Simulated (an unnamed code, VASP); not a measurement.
## Hf3N2: VASP beside the unnamed code

INCAR

```
SYSTEM = Hf3N2
PREC = Accurate ; ENCUT = 520
EDIFF = 1E-6 ; ISMEAR = 0
SIGMA = 0.1 ; LREAL = .False.
LASPH = .True. ; NELM = 60
ALGO = Normal ; ISIF = 2
LWAVE = .False. ; LCHARG = .False.
GGA = PS ; NBANDS = 28
```

File KPOINTS:

```
Automatic mesh
0
Gamma
  12 12 12
  0 0 0
```

The input POSCAR:

```
Hf3N2
1.0
    1.6127649209      0.9311302612      7.7956450293
   -1.6127649209      0.9311302612      7.7956450293
    0.0000000000     -1.8622605224      7.7956450293
Hf N
3 2
Direct
    0.7792855445      0.7792855445      0.7792855445
    0.2207144555      0.2207144555      0.2207144555
    0.0000000000      0.0000000000      0.0000000000
    0.6114926723      0.6114926723      0.6114926723
    0.3885073277      0.3885073277      0.3885073277
```

Input for the unnamed code:

```yaml
crystal:
  lattice:
    - [1.6127649209, 0.9311302612, 7.7956450293]
    - [-1.6127649209, 0.9311302612, 7.7956450293]
    - [0.0, -1.8622605224, 7.7956450293]
  atoms:
    - { symbol: Hf, position: [0.7792855445, 0.7792855445, 0.7792855445] }
    - { symbol: Hf, position: [0.2207144555, 0.2207144555, 0.2207144555] }
    - { symbol: Hf, position: [0.0, 0.0, 0.0] }
    - { symbol: "N", position: [0.6114926723, 0.6114926723, 0.6114926723] }
    - { symbol: "N", position: [0.3885073277, 0.3885073277, 0.3885073277] }
basis:
  ecutwfc: 420
kpoints:
  mp_grid: { grid: [12, 12, 12] }
  band_path:
    path:
      - [[0.0, 0.0, 0.0], [0.5, 0.5, 0.5], [0.82382235, 0.17617765, 0.5]]
      - [[0.5, -0.17617765, 0.17617765], [0.5, 0.0, 0.0], [0.0, 0.0, 0.0], [0.33808883, -0.33808883, 0.0]]
      - [[0.66191117, 0.0, 0.33808883], [0.5, 0.0, 0.5], [0.0, 0.0, 0.0]]
    npoints: 14
hamiltonian:
  xc: pbesol
scf:
  occupations: { method: gaussian, width: 0.1 }
  n_extra_bands: 12
output:
  forces: true
  stress: true
  eigenvalues: true
  populations: true
  dos: { projected: true, de: 0.02, nscf_kmesh: { grid: [18, 18, 18] } }
  bader: true
  write_density: true
  write_potential: true
  elf: true
  volumetric_format: npy
```

Alike in both runs: task single point; functional PBEsol; k mesh 12 × 12 × 12; occupations gaussian, width 0.1 eV; no spin polarisation.

```csv
,VASP,unnamed code
version,VASP 6.6.1,unnamed code
potentials or method,"VASP PAW PBE potentials, release 64 (Hf_pv, N), cutoff 520 eV","scalar-relativistic, plane waves, PAW"
valence electrons in the cell,40,88
```

VASP gave:

```
gap on the k mesh at the Fermi level (eV)                     : none
pressure (GPa)                                                : -8.2
traceless stress, the component that is largest in VASP (GPa) : 0.04
rms of the force components (eV/Å)                            : 0.121
```

Problem. What did the unnamed code give for the same quantities?

Solution. gap on the k mesh at the Fermi level (eV): none; pressure (GPa): -6.9; traceless stress, the component that is largest in VASP (GPa): -0.07; rms of the force components (eV/Å): 0.096.

VASP's potentials were made for PBE, not for PBEsol. Atom by atom the forces differ by 0.028 eV/Å (rms over components). A gap of «none» marks a metal or a gap that the smearing closes. The functional is the same, so the differences come from potentials, cutoffs and numerics. VASP's potentials hold 40 valence electrons a cell and the unnamed code's 88, so a difference there can come from the potentials and not from the codes.

Spin-orbit coupling is off throughout.

How long it took:

- unnamed code: 221 s of wall time on 1 thread of an Intel Xeon Platinum 8259CL (Skylake/Cascade Lake), started by `dft run input.yaml --threads 1 --pin off --max-ram 2560MiB --backend cpu --events-out ev --progress --plain --runs-dir out`.

Each time is that of a single run on a host shared with other jobs, which can slow it. A run may also have computed things that aren't shown. The unnamed code was a development build. These times show the scale of the cost.
